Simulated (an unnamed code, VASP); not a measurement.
**Two plane-wave programs on NbCd3**

File POSCAR:

```
NbCd3
1.0
    4.3144297892      0.0000000000      0.0000000000
    0.0000000000      4.3144297892      0.0000000000
    0.0000000000      0.0000000000      4.3144297892
Nb Cd
1 3
Direct
    0.0000000000      0.0000000000      0.0000000000
    0.0000000000      0.5000000000      0.5000000000
    0.5000000000      0.0000000000      0.5000000000
    0.5000000000      0.5000000000      0.0000000000
```

INCAR.step1

```
SYSTEM = NbCd3
ALGO     = Normal         ! electronic algorithm
EDIFF    = 1E-4           ! SCF threshold, eV
ENCUT    = 520            ! plane-wave cutoff, eV
GGA      = PE             ! functional
ISMEAR   = 0              ! smearing method
LASPH    = .True.         ! aspherical terms in the spheres
LCHARG   = .False.        ! write CHGCAR
LREAL    = .False.        ! projectors in reciprocal space
LWAVE    = .True.         ! write WAVECAR
NBANDS   = 32             ! bands
NELM     = 100            ! most SCF steps
PREC     = Accurate       ! precision mode
SIGMA    = 0.1            ! smearing width, eV
```

File INCAR.step2:

```
SYSTEM = NbCd3
ALGO     = Normal         ! electronic algorithm
EDIFF    = 1E-6           ! SCF threshold, eV
ENCUT    = 520            ! plane-wave cutoff, eV
ISIF     = 2              ! what is computed and relaxed
ISMEAR   = 0              ! smearing method
ISTART   = 1            
LASPH    = .True.         ! aspherical terms in the spheres
LCHARG   = .False.        ! write CHGCAR
LMIXTAU  = .True.       
LREAL    = .False.        ! projectors in reciprocal space
LWAVE    = .False.        ! write WAVECAR
METAGGA  = R2SCAN         ! meta-GGA
NBANDS   = 32             ! bands
NELM     = 100            ! most SCF steps
PREC     = Accurate       ! precision mode
SIGMA    = 0.1            ! smearing width, eV
```

KPOINTS

```
k-points
0
Gamma
  10 10 10
  0 0 0
```

Input for the unnamed code:

```yaml
crystal:
  lattice:
    - [4.3144297892, 0.0, 0.0]
    - [0.0, 4.3144297892, 0.0]
    - [0.0, 0.0, 4.3144297892]
  atoms:
    - { symbol: Nb, position: [0.0, 0.0, 0.0] }
    - { symbol: Cd, position: [0.0, 0.5, 0.5] }
    - { symbol: Cd, position: [0.5, 0.0, 0.5] }
    - { symbol: Cd, position: [0.5, 0.5, 0.0] }
basis:
  ecutwfc: 500
kpoints:
  mp_grid: { grid: [10, 10, 10] }
hamiltonian:
  xc: r2scan
scf:
  occupations: { method: gaussian, width: 0.1 }
output:
  forces: true
  stress: true
  eigenvalues: true
```

Alike in both runs: task single point; functional r2SCAN; k mesh 10 × 10 × 10; occupations gaussian, width 0.1 eV; no spin polarisation.

|  | VASP | unnamed code |
| --- | --- | --- |
| version | VASP 6.6.1 | unnamed code |
| potentials or method | VASP PAW PBE potentials, release 64 (Nb_sv, Cd) | scalar-relativistic, plane waves, PAW |
| plane-wave cutoff (eV) | 520 | 500 |
| valence electrons in the cell | 49 | 73 |

|  | VASP | unnamed code | unnamed code less VASP |
| --- | --- | --- | --- |
| gap on the k mesh at the Fermi level (eV) | none | none | - |
| pressure (GPa) | -2.4 | -2.9 | -0.45 |

VASP's potentials were made for PBE, not for r2SCAN. A gap of «none» marks a metal or a gap that the smearing closes. VASP's potentials hold 49 valence electrons a cell and the unnamed code's 73, so a difference there can come from the potentials and not from the codes.

How long it took:

|  | unnamed code | VASP |
| --- | --- | --- |
| wall time | 21 s | not given |
| run on | 1 thread | 1 core |
| processor | not recorded | Intel Xeon Platinum 8259CL (Skylake/Cascade Lake) |
| launch command | `dft run input.yaml --threads 1 --pin off --max-ram 2560MiB --backend cpu --events-out ev --progress --plain --runs-dir out` | `mpirun -np 1 vasp_std > vasp.out` |

Each run was timed once on a host shared with other jobs, which can slow it. A run may also have computed things that aren't shown. The unnamed code was a development build.
